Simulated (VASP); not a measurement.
# Cd3Se2 (P6/mmm) in VASP: single point with PBE

Aim: the single point of Cd3Se2 with PBE.

Everything below comes from runs of VASP 6.6.1. Logs are shortened: lines on timing, memory, paths and dates and some standing lists are left out, and cuts for length are marked.

### 1 The cell of the first run

Symmetry: P6/mmm, No. 191, hexagonal system. Conventional cell: a = 5.389 Å, b = 5.389 Å, c = 5.364 Å, α = 90.00°, β = 90.00°, γ = 120.00°. Cd (site symmetry -6m2) has 2 Se at 2.68 Å and 3 Cd at 3.11 Å within 3.5 Å. Cd (site symmetry 6/mmm) has 6 Se at 3.11 Å and 12 Cd at 4.11 Å within 4.2 Å. Within 3.5 Å of Se (site symmetry -6m2) lie 5 Cd at 2.68 to 3.11 Å and 3 Se at 3.11 Å.

The cell was generated, and may not be a known phase.

### 2 Single point, PBE

Contents of INCAR:

```
SYSTEM = Cd3Se2
PREC = Accurate ; ENCUT = 500
EDIFF = 1E-6 ; ISMEAR = 0
SIGMA = 0.2 ; LREAL = .FALSE.
LASPH = .TRUE. ; NELM = 120
ALGO = Normal ; ISIF = 2
LWAVE = .FALSE. ; LCHARG = .TRUE.
GGA = PE ; LELF = .TRUE.
LVHAR = .TRUE. ; NBANDS = 32
GGA_COMPAT = .FALSE.
```

Contents of KPOINTS:

```
Automatic mesh
0
G
  4 4 2
  0 0 0
```

Contents of POSCAR:

```
Cd3Se2
1.0
    5.3894211167      0.0000000000      0.0000000000
   -2.6947105584      4.6673755988      0.0000000000
    0.0000000000      0.0000000000      5.3635125108
Cd Se
3 2
Direct
    0.3333333333      0.6666666667      0.0000000000
    0.6666666667      0.3333333333      0.0000000000
    0.0000000000      0.0000000000      0.5000000000
    0.3333333333      0.6666666667      0.5000000000
    0.6666666667      0.3333333333      0.5000000000
```

Potentials or basis: VASP PAW PBE potentials, release 64 (Cd, Se).

The run is started by

```sh
$ cat potpaw_PBE.64/Cd/POTCAR potpaw_PBE.64/Se/POTCAR > POTCAR
$ mpirun -np 1 vasp_std > vasp.out
```

OUTCAR:

```text
SYSTEM = Cd3Se2
   PREC = Accurate
   ENCUT = 500
   EDIFF = 1E-6
   ISMEAR = 0
   LREAL = .FALSE.
   LASPH = .TRUE.
   NELM = 120
   ISIF = 2
   GGA = PE

 ion  position               nearest neighbor table
   1  0.333  0.667  0.000-   4 2.68   4 2.68   2 3.11   2 3.11   2 3.11
   2  0.667  0.333  0.000-   5 2.68   5 2.68   1 3.11   1 3.11   1 3.11
   3  0.000  0.000  0.500-   4 3.11   5 3.11   5 3.11   4 3.11   5 3.11   4 3.11
   4  0.333  0.667  0.500-   1 2.68   1 2.68   3 3.11   3 3.11   3 3.11
   5  0.667  0.333  0.500-   2 2.68   2 2.68   3 3.11   3 3.11   3 3.11

  LATTYP: Found a hexagonal cell.
 ALAT       =     5.3894211167
 C/A-ratio  =     0.9951926923

  Lattice vectors:

 A1 = (   5.3894211167,   0.0000000000,   0.0000000000)
 A2 = (  -2.6947105584,   4.6673755988,   0.0000000000)
 A3 = (   0.0000000000,   0.0000000000,   5.3635125108)

Analysis of symmetry for initial positions (statically):
=====================================================================
 Subroutine PRICEL returns:
 Original cell was already a primitive cell.

 Routine SETGRP: Setting up the symmetry group for a
 hexagonal supercell.

 Subroutine GETGRP returns: Found 24 space group operations
 (whereof 24 operations were pure point group operations)
 out of a pool of 24 trial point group operations.

The static configuration has the point symmetry D_6h.

Analysis of symmetry for dynamics (positions and initial velocities):
=====================================================================
 Subroutine PRICEL returns:
 Original cell was already a primitive cell.

 Routine SETGRP: Setting up the symmetry group for a
 hexagonal supercell.

 Subroutine GETGRP returns: Found 24 space group operations
 (whereof 24 operations were pure point group operations)
 out of a pool of 24 trial point group operations.

The dynamic configuration has the point symmetry D_6h.

 Subroutine INISYM returns: Found 24 space group operations
 (whereof 24 operations are pure point group operations),
 and found     1 'primitive' translations

----------------------------------------------------------------------------------------

                                     Primitive cell

  volume of cell :     134.9162

  direct lattice vectors                    reciprocal lattice vectors
     5.389421117  0.000000000  0.000000000     0.185548685  0.107126583  0.000000000
    -2.694710558  4.667375599  0.000000000     0.000000000  0.214253166  0.000000000
     0.000000000  0.000000000  5.363512511     0.000000000  0.000000000  0.186444983

  length of vectors
     5.389421117  5.389421117  5.363512511     0.214253166  0.214253166  0.186444983

  position of ions in fractional coordinates (direct lattice)
     0.333333333  0.666666667  0.000000000
     0.666666667  0.333333333  0.000000000
     0.000000000  0.000000000  0.500000000
     0.333333333  0.666666667  0.500000000
     0.666666667  0.333333333  0.500000000

  ion indices of the primitive-cell ions
   primitive index   ion index
                 1           1
                 2           2
                 3           3
                 4           4
                 5           5

----------------------------------------------------------------------------------------

 KPOINTS: Automatic mesh

Automatic generation of k-mesh.
 Grid dimensions read from file:
 generate k-points for:    4    4    2

 Generating k-lattice:

  Cartesian coordinates                     Fractional coordinates (reciprocal lattice)
     0.046387171  0.026781646  0.000000000     0.250000000  0.000000000  0.000000000
     0.000000000  0.053563292  0.000000000     0.000000000  0.250000000  0.000000000
     0.000000000  0.000000000  0.093222492     0.000000000  0.000000000  0.500000000

  Length of vectors
     0.053563292  0.053563292  0.093222492

  Shift w.r.t. Gamma in fractional coordinates (k-lattice)
     0.000000000  0.000000000  0.000000000

 Subroutine IBZKPT returns following result:
 ===========================================

 Found      8 irreducible k-points:

 Following reciprocal coordinates:
            Coordinates               Weight
  0.000000  0.000000  0.000000      1.000000
  0.250000  0.000000  0.000000      6.000000
  0.500000  0.000000  0.000000      3.000000
  0.250000  0.250000  0.000000      6.000000
  0.000000  0.000000  0.500000      1.000000
  0.250000  0.000000  0.500000      6.000000
  0.500000  0.000000  0.500000      3.000000
  0.250000  0.250000  0.500000      6.000000
   k-points           NKPTS =      8   k-points in BZ     NKDIM =      8   number of bands    NBANDS=     32
   number of dos      NEDOS =    301   number of ions     NIONS =      5
   total plane-waves  NPLWV =  64000
   dimension x,y,z NGX =    40 NGY =   40 NGZ =   40
   dimension x,y,z NGXF=    80 NGYF=   80 NGZF=   80
   ions per type =               3   2
   NGX,Y,Z   is equivalent  to a cutoff of  12.34, 12.34, 12.40 a.u.
   NGXF,Y,Z  is equivalent  to a cutoff of  24.68, 24.68, 24.80 a.u.
 SYSTEM =  Cd3Se2
   PREC   = accura    normal or accurate (medium, high low for compatibility)
   ISTART =      0    job   : 0-new  1-cont  2-samecut
   ICHARG =      2    charge: 1-file 2-atom 10-const
   ISPIN  =      1    spin polarized calculation?
   LNONCOLLINEAR =      F non collinear calculations
   LSORBIT =      F    spin-orbit coupling
   LASPH  =      T    aspherical Exc in radial PAW
   ENCUT  =  500.0 eV  36.75 Ry    6.06 a.u.   9.83  9.83  9.78*2*pi/ulx,y,z
   NELM   =    120;   NELMIN=  2; NELMDL= -5     # of ELM steps
   EDIFF  = 0.1E-05   stopping-criterion for ELM
   LREAL  =      F    real-space projection
   EDIFFG = 0.1E-04   stopping-criterion for IOM
   NSW    =      0    number of steps for IOM
   IBRION =     -1    ionic relax: 0-MD 1-quasi-New 2-CG
   NFREE  =      0    steps in history (QN), initial steepest desc. (CG)
   ISIF   =      2    stress and relaxation
   ISYM   =      2    0-nonsym 1-usesym 2-fastsym
   POTIM  = 0.5000    time-step for ionic-motion
   TEBEG  =    0.0;   TEEND  =   0.0 temperature during run
   PSTRESS=    0.0 pullay stress
   NELECT =      48.0000    total number of electrons
   NUPDOWN=      -1.0000    fix difference up-down
   EMIN   =  10.00;   EMAX   =-10.00  energy-range for DOS
   EFERMI =   0.00;   METHOD = LEGACY
   ISMEAR =     0;   SIGMA  =   0.20  broadening in eV -4-tet -1-fermi 0-gaus
   EFERMI_NEDOS =   21; number of points for ismear=-14 and -15
   IALGO  =     38    algorithm
   IMIX   =      4    mixing-type and parameters
     AMIX     =   0.40;   BMIX     =  1.00
     AMIX_MAG =   1.60;   BMIX_MAG =  1.00
  volume/ion in A,a.u.               =      26.98       182.09
  Fermi-wavevector in a.u.,A,eV,Ry     =   1.160025  2.192129 18.308775  1.345657
  Thomas-Fermi vector in A             =   2.296611
   LORBIT       =      0    0 simple, 1 ext, 2 COOP (PROOUT), +10 PAW based schemes
   GGA     = PE    functional components
   LHFCALC =     F    Hartree Fock is set to
   AEXX    =    0.0000 exact exchange contribution
   IVDW    =     0    specifies the selected vdW correction
   LEPSILON=     F    determine dielectric tensor
   LRPA    =     F    only Hartree local field effects (RPA)
 non-spin polarized calculation
 Gauss-broadening in eV      SIGMA  =   0.20
  energy-cutoff  :      500.00
  volume of cell :      134.92
 maximum number of plane-waves:      3464
 NGX is ok and might be reduce to    40

 number of electron      47.9999994 magnetization

 Free energy of the ion-electron system (eV)
  ---------------------------------------------------
  ext. energy  EPLUGINS =         0.00000000
  ---------------------------------------------------
  free energy    TOTEN  =        -8.88863050 eV

  energy without entropy =       -8.80390988  energy(sigma->0) =       -8.84627019

 E-fermi :   2.4672     XC(G=0):  -9.4532

 val. band max:        2.4301952359   @ k =   0.2500   0.2500   0.0000
 cond. band min:       2.5119206961   @ k =   0.5000   0.0000   0.5000
 fundamental gap:      0.0817254602
 Fermi energy:         2.4672372382

 k-point     1 :       0.0000    0.0000    0.0000
  band No.  band energies     occupation
      1     -11.9952      2.00000
      2     -10.1650      2.00000
      3      -6.5819      2.00000
      4      -6.5477      2.00000
      5      -6.5477      2.00000
      6      -6.5476      2.00000
[... 24 lines left out ...]
     31       7.2550      0.00000
     32       8.8016      0.00000

 k-point     2 :       0.2500    0.0000    0.0000
  band No.  band energies     occupation
      1     -11.7866      2.00000
      2     -10.4693      2.00000
      3      -6.6634      2.00000
      4      -6.6411      2.00000
      5      -6.5964      2.00000
      6      -6.5580      2.00000
[... 24 lines left out ...]
     31       7.7359      0.00000
     32       8.2727      0.00000

 k-point     3 :       0.5000    0.0000    0.0000
  band No.  band energies     occupation
      1     -11.4264      2.00000
      2     -10.9059      2.00000
      3      -6.7342      2.00000
      4      -6.6991      2.00000
      5      -6.6284      2.00000
      6      -6.5143      2.00000
[... 24 lines left out ...]
     31       7.7136      0.00000
     32       7.9810      0.00000

 k-point     4 :       0.2500    0.2500    0.0000
  band No.  band energies     occupation
      1     -11.4440      2.00000
      2     -10.8804      2.00000
      3      -6.7736      2.00000
      4      -6.6287      2.00000
      5      -6.6047      2.00000
      6      -6.5657      2.00000
[... 24 lines left out ...]
     31       8.7558      0.00000
     32       8.9129      0.00000

 k-point     5 :       0.0000    0.0000    0.5000
  band No.  band energies     occupation
      1     -11.7962      2.00000
      2      -9.8429      2.00000
      3      -6.9993      2.00000
      4      -6.7173      2.00000
      5      -6.7173      2.00000
      6      -6.7032      2.00000
[... 24 lines left out ...]
     31       6.3855      0.00000
     32       7.9914      0.00000

 k-point     6 :       0.2500    0.0000    0.5000
  band No.  band energies     occupation
      1     -11.5803      2.00000
      2     -10.1858      2.00000
      3      -6.9741      2.00000
      4      -6.7698      2.00000
      5      -6.6862      2.00000
      6      -6.6434      2.00000
[... 24 lines left out ...]
     31       7.7883      0.00000
     32       7.9746      0.00000

 k-point     7 :       0.5000    0.0000    0.5000
  band No.  band energies     occupation
      1     -11.2038      2.00000
      2     -10.6605      2.00000
      3      -6.9283      2.00000
      4      -6.8526      2.00000
      5      -6.7025      2.00000
      6      -6.6534      2.00000
[... 24 lines left out ...]
     31       7.7985      0.00000
     32       8.0679      0.00000

 k-point     8 :       0.2500    0.2500    0.5000
  band No.  band energies     occupation
      1     -11.2235      2.00000
      2     -10.6307      2.00000
      3      -6.9285      2.00000
      4      -6.8394      2.00000
      5      -6.7644      2.00000
      6      -6.6980      2.00000
[... 24 lines left out ...]
     31       7.7190      0.00000
     32       7.8331      0.00000

------------------------ aborting loop because EDIFF is reached ----------------------------------------

  FORCE on cell =-STRESS in cart. coord.  units (eV):
  Direction    XX          YY          ZZ          XY          YZ          ZX
  --------------------------------------------------------------------------------------
  -------------------------------------------------------------------------------------
  Total        0.4854254      0.4854254      0.8099792     -0.0000000      0.0000000     -0.0000000
  in kB        5.7645970      5.7645970      9.6187862     -0.0000000      0.0000000     -0.0000000
  external PRESSURE =       7.0493267 kB  Pullay stress =       0.0000000 kB

 VOLUME and BASIS-vectors are now :
 -----------------------------------------------------------------------------
  energy-cutoff  :      500.00
  volume of cell :      134.92
      direct lattice vectors                 reciprocal lattice vectors
     5.389421117  0.000000000  0.000000000     0.185548685  0.107126583  0.000000000
    -2.694710558  4.667375599  0.000000000     0.000000000  0.214253166  0.000000000
     0.000000000  0.000000000  5.363512511     0.000000000  0.000000000  0.186444983

 POSITION                                       TOTAL-FORCE (eV/Angst)
 -----------------------------------------------------------------------------------
     -0.00000      3.11158      0.00000        -0.000000      0.000000      0.000000
      2.69471      1.55579      0.00000         0.000000      0.000000     -0.000000
      0.00000      0.00000      2.68176         0.000000      0.000000     -0.000000
     -0.00000      3.11158      2.68176         0.000000     -0.000000     -0.000000
      2.69471      1.55579      2.68176        -0.000000      0.000000      0.000000
 -----------------------------------------------------------------------------------
    total drift:                                0.000000     -0.000000     -0.000000

  FREE ENERGIE OF THE ION-ELECTRON SYSTEM (eV)
  ---------------------------------------------------
  free  energy   TOTEN  =        -8.8886305006 eV

  energy  without entropy=       -8.8039098816  energy(sigma->0) =       -8.84627019
```

Wall time 27 s (1 thread of Intel Xeon 8481C, shared host); peak memory 0.25 GiB.

What came out:

* Free energy: -8.8886 eV
* Pressure: 0.7 GPa
* Band gap on the k mesh: zero (bands 24 and 25 overlap by 1.84 eV)

Caveat: the k points lie up to 0.59 Å⁻¹ apart, too coarse for converged energies and pressures of a metal.

The gap in the log of VASP goes by the Fermi energy; the results here count the filled bands.